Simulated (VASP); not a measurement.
Wanted: the native input for a VASP 6.6.1 run.

```
Task                   : single point
Functional             : LDA
Potentials or basis    : VASP PAW LDA potentials, release 64 (Ga_d)
Cutoff                 : 500 eV
k mesh                 : 16 × 16 × 16
Occupations            : fermi-dirac, width 0.05 eV
Spin                   : no spin polarisation
Dipole correction      : no
Further INCAR settings : ALGO = Normal; EDIFF = 1e-06; NBANDS = 12
```

The structure of Ga lies in POSCAR:

```
Ga
1.0
   -1.2506942736      1.2506942736      1.2506942736
    1.2506942736     -1.2506942736      1.2506942736
    1.2506942736      1.2506942736     -1.2506942736
Ga
1
Direct
    0.0000000000      0.0000000000      0.0000000000
```

This isn't the form of Ga at room conditions, which is orthorhombic.

The input as run:

INCAR

```
SYSTEM = Ga
ALGO = Normal
EDIFF = 1E-6
ENCUT = 500
GGA_COMPAT = .False.
ISIF = 2
ISMEAR = -1
LASPH = .True.
LCHARG = .True.
LELF = .True.
LREAL = .False.
LVHAR = .True.
LWAVE = .False.
NBANDS = 12
NELM = 120
PREC = Accurate
SIGMA = 0.05
```

KPOINTS

```
k-points
0
Gamma
  16 16 16
  0 0 0
```

Potentials or basis: VASP PAW LDA potentials, release 64 (Ga_d).

The run is started by

```sh
$ cat potpaw_LDA.64/Ga_d/POTCAR > POTCAR
$ mpirun -np 1 vasp_std > vasp.out
```

It gave:

```json
{
 "Pressure": "347.5 GPa",
 "Band gap on the k mesh": "zero (an odd number of electrons rules out a gap without spin polarisation)"
}
```

Caveat: the cell stands under pressure.

Run time: 8.4 s on 1 thread of Intel(R) Xeon(R) Processor (Emerald Rapids), with other jobs on the host, peak memory 0.12 GiB.
